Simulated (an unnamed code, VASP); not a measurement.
Te2Mo: VASP beside the unnamed code

```
Te Mo
1.0
    -3.56355    0.00000    0.00000
    -1.78177   -3.08612    0.00000
     0.00000    0.00000   17.72622
Te Mo
4 2
Cartesian
  -1.7818 -1.0287 9.2552
  -3.5635 -2.0574 1.8921
  -1.7818 -1.0287 12.8341
  -3.5635 -2.0574 5.4710
  -1.7818 -1.0287 3.6816
  -3.5635 -2.0574 11.0447
```

Alike in both runs: task single point; functional r2SCAN; k mesh 9 × 9 × 2; occupations gaussian, width 0.05 eV; no spin polarisation.

|  | VASP | unnamed code |
| --- | --- | --- |
| version | VASP 6.6.1 | unnamed code |
| potentials or method | VASP PAW PBE potentials, release 64 (Te, Mo_sv) | scalar-relativistic, plane waves, PAW |
| plane-wave cutoff (eV) | 520 | 500 |
| valence electrons in the cell | 52 | 92 |

The unnamed code gave:

```
gap on the k mesh at the Fermi level (eV) : 1.09
least direct gap on the mesh (eV)         : 1.09
rms of the force components (eV/Å)        : 0.010
```

Problem. Estimate VASP's values.

Solution. gap on the k mesh at the Fermi level (eV): 1.09; least direct gap on the mesh (eV): 1.09; rms of the force components (eV/Å): 0.013.

VASP's potentials were made for PBE, not for r2SCAN. Atom by atom the forces differ by 0.012 eV/Å (rms over components). VASP's potentials hold 52 valence electrons a cell and the unnamed code's 92, so a difference there can come from the potentials and not from the codes.

Neither program's run includes spin-orbit coupling.

Time and hardware:

|  | VASP | unnamed code |
| --- | --- | --- |
| wall time | not given | 37 s |
| run on | 1 core | 2 threads |
| processor | Intel Xeon 6975P-C (Granite Rapids) | Intel Xeon at 2.5 GHz (Skylake/Cascade Lake) |
| launch command | `mpirun -np 1 vasp_std > vasp.out` | `dft run input.yaml --threads 2 --pin off --max-ram 5120MiB --backend cpu --events-out ev --progress --plain --runs-dir out` |

Each time is that of a single run on a shared host, so it is rough. A time includes anything else that the run computed. The unnamed code was a development build. These times show the scale of the cost.
